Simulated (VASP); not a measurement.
The system is Si3N4.

```xyz
14
Lattice="7.6634 0.0000 0.0000 -3.8317 6.6367 0.0000 0.0000 0.0000 2.9261" Properties=species:S:1:pos:R:3 pbc="T T T"
Si   -1.3849    5.4817    2.1931
Si    2.2227    1.5378    0.7394
Si    4.0523    3.9370    0.7380
Si   -0.2206    2.6997    2.1882
Si    1.6090    5.0989    2.1867
Si    5.2166    1.1550    0.7330
N     0.0024    4.4282    2.1738
N     3.8293    2.2085    0.7523
N     4.8665    4.4404    2.2015
N    -1.4228    6.4396    0.7323
N     2.4549    4.6461    0.7247
N     1.3768    1.9906    2.2014
N    -1.0348    2.1963    0.7246
N     5.2545    0.1971    2.1938
```

Base run:

* Program: VASP 6.6.1
* Functional: PBE
* Potentials or basis: VASP PAW PBE potentials, release 64 (Si, N)
* Cutoff: 600 eV
* k mesh: 2 × 2 × 4, shifted
* Occupations: fermi-dirac, width 0.01 eV
* Spin: no spin polarisation

Its results: band gap on the k mesh 4.93 eV (least direct gap 5.30 eV); pressure -0.4 GPa; largest force 0.170 eV/Å.

The run is repeated on the same cell with these changes: k mesh from 2 × 2 × 4, shifted to 1 × 1 × 2, through Γ. What comes out?

Band gap on the k mesh 4.36 eV; pressure -0.1 GPa; largest force 0.580 eV/Å.

Caveats: some runs use coarse meshes; a shifted mesh leaves out Γ, where band edges can lie (at least some runs).

A k mesh can miss the band edges.

Of two timed runs behind this (PBE single point; inputs of 14 atoms), the shorter took 31 s of wall time and the longer 2.9 min, on one MPI rank of Intel Xeon 8481C. Launch command: `mpirun -np 1 vasp_std > vasp.out`. The hosts were shared with other jobs.
